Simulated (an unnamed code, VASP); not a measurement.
# One calculation of WSe2, two programs

Contents of INCAR:

```
ALGO = Normal
EDIFF = 1E-6
ENCUT = 520
GGA = CA
ISIF = 2
ISMEAR = 0
LASPH = True
LCHARG = False
LREAL = False
LWAVE = False
NBANDS = 35
NELM = 80
PREC = Accurate
SIGMA = 0.05
```

The input KPOINTS:

```
k-points
0
Gamma
  9 9 2
```

POSCAR

```
WSe2
1.0
    3.2486079436      0.0000000000      0.0000000000
   -1.6243039718      2.8133770061      0.0000000000
    0.0000000000      0.0000000000     23.6283233151
W Se
2 4
Direct
    0.5000919546      0.3333333333      0.1354666708
    0.5155703574      0.6666666667      0.8645333292
    0.1301693901      0.6666666667      0.2058884835
    0.8458202643      0.3333333333      0.9351101390
    0.1362064470      0.6666666667      0.0648898610
    0.8513429266      0.3333333333      0.7941115165
```

Input for the unnamed code:

```yaml
crystal:
  lattice:
    - [3.2486079436, 0.0, 0.0]
    - [-1.6243039718, 2.8133770061, 0.0]
    - [0.0, 0.0, 23.6283233151]
  atoms:
    - { symbol: W, position: [0.5000919546, 0.3333333333, 0.1354666708] }
    - { symbol: W, position: [0.5155703574, 0.6666666667, 0.8645333292] }
    - { symbol: Se, position: [0.1301693901, 0.6666666667, 0.2058884835] }
    - { symbol: Se, position: [0.8458202643, 0.3333333333, 0.935110139] }
    - { symbol: Se, position: [0.136206447, 0.6666666667, 0.064889861] }
    - { symbol: Se, position: [0.8513429266, 0.3333333333, 0.7941115165] }
basis:
  ecutwfc: 420
kpoints:
  mp_grid: { grid: [9, 9, 2] }
hamiltonian:
  xc: lda
  pseudopotentials: { kind: paw, paw: { folder: soft_1 } }
scf:
  occupations: { method: gaussian, width: 0.05 }
output:
  forces: true
  stress: true
  eigenvalues: true
```

Change from the starting cell: mode 4 frozen in at -0.600 Å and mode 11 at +0.060 Å (largest displacements).

Alike in both runs: task single point; functional LDA; k mesh 9 × 9 × 2; occupations gaussian, width 0.05 eV; no spin polarisation.

```csv
,VASP,unnamed code
version,VASP 6.6.1,unnamed code
potentials or method,"VASP PAW LDA potentials, release 64 (W_sv, Se)","scalar-relativistic, plane waves, PAW"
plane-wave cutoff (eV),520,420
valence electrons in the cell,52,92
```

|  | VASP | unnamed code | unnamed code less VASP |
| --- | --- | --- | --- |
| gap on the k mesh at the Fermi level (eV) | 1.22 | 1.23 | +0.009 |
| least direct gap on the mesh (eV) | 1.70 | 1.69 | -0.002 |
| rms of the force components (eV/Å) | 0.618 | 0.613 | -0.0057 |

The unnamed code warns that its potentials were made for another functional, while VASP's fit it. LDA's correlation is that of Perdew and Zunger in VASP and of Perdew and Wang (1992) in the unnamed code. Atom by atom the forces differ by 0.049 eV/Å (rms over components). VASP's potentials hold 52 valence electrons a cell and the unnamed code's 92, so a difference there can come from the potentials and not from the codes.

Spin-orbit coupling is off throughout.

How long it took:

- unnamed code: 89 s of wall time on 2 threads of an Arm Neoverse N1, started by `dft run input.yaml --threads 2 --pin off --max-ram 4096MiB --backend cpu --events-out ev --progress --plain --runs-dir out`.

Each run was timed once on a host shared with other jobs, which can slow it. A run may also have computed things that aren't shown. The unnamed code was a development build.
